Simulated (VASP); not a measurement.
IrC (NiAs type), 4 atoms in the cell. Symmetry: P6_3/mmc, No. 194, hexagonal system. Conventional cell: a = 3.024 Å, b = 3.024 Å, c = 5.103 Å, α = 90.00°, β = 90.00°, γ = 120.00°. Ir (site symmetry -3m) has 6 C at 2.16 Å and 2 Ir at 2.55 Å within 2.9 Å. Within 2.9 Å of C (site symmetry -6m2) lie 6 Ir at 2.16 Å. 

```yaml
Program: VASP 6.6.1
Task: single point
Functional: LDA
Potentials_or_basis: VASP PAW LDA potentials, release 64 (Ir, C)
Cutoff: 600 eV
k_mesh: 11 × 11 × 6
Occupations: fermi-dirac, width 0.1 eV
Spin: no spin polarisation
Dipole_correction: no
Further_INCAR_settings: ALGO = Normal; EDIFF = 1e-06; NBANDS = 21
```

Potentials or basis: VASP PAW LDA potentials, release 64 (Ir, C).

Command:

```bash
$ cat potpaw_LDA.64/Ir/POTCAR potpaw_LDA.64/C/POTCAR > POTCAR
$ mpirun -np 1 vasp_std > vasp.out
```

Hardware: 1 thread of Intel Xeon 8481C, on a shared host.

Problem. How long does it take, and how much memory?

Solution. Run time: 42 s on 1 thread of Intel Xeon 8481C, with other jobs on the host, peak memory 0.19 GiB. Counts: scf iterations 13, k points 64.
